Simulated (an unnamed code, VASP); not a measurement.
# Two plane-wave programs on PbO

```xyz
4
Lattice="3.9900 0.0000 0.0000 0.0000 3.9900 0.0000 0.0000 0.0000 5.0100" Properties=species:S:1:pos:R:3 pbc="T T T"
Pb    0.0000    1.9950    1.2024
Pb    1.9950    0.0000    3.8076
O     0.0000    0.0000    0.0000
O     1.9950    1.9950    0.0000
```

Alike in both runs: task relaxation of cell and atoms; functional LDA; k mesh 8 × 8 × 6; occupations fermi-dirac, width 0.02 eV; no spin polarisation.

```csv
,VASP,unnamed code
version,VASP 6.6.1,unnamed code
potentials or method,"VASP PAW LDA potentials, release 64 (Pb_d, O)",PAW plane waves
plane-wave cutoff (eV),600,420
valence electrons in the cell,40,40
```

The unnamed code gave:

| Quantity | Value |
| --- | --- |
| gap on the k mesh at the Fermi level, each at its own relaxed structure (eV) | 1.06 |
| relaxed volume (Å³/atom) | 19.03 |
| relaxed length of the cell vector where the two differ most in proportion (Å) | 4.891 |

Problem. Estimate VASP's values.

Solution. gap on the k mesh at the Fermi level, each at its own relaxed structure (eV): 1.00; relaxed volume (Å³/atom): 18.98; relaxed length of the cell vector where the two differ most in proportion (Å): 4.882.

The unnamed code warns that its potentials were made for another functional, while VASP's fit it. LDA's correlation is that of Perdew and Zunger in VASP and of Perdew and Wang (1992) in the unnamed code.

Neither program's run includes spin-orbit coupling.

Time and hardware:

- unnamed code: 30 s of wall time on 2 threads of an Intel Xeon Platinum 8259CL (Skylake/Cascade Lake), started by `dft run input.yaml --threads 2 --pin off --max-ram 5632MiB --backend cpu --events-out ev --progress --plain --runs-dir out`.

Each time is that of a single run on a shared host, so it is rough. The unnamed code's time covers its whole relaxation, of 7 steps. The unnamed code was a development build.
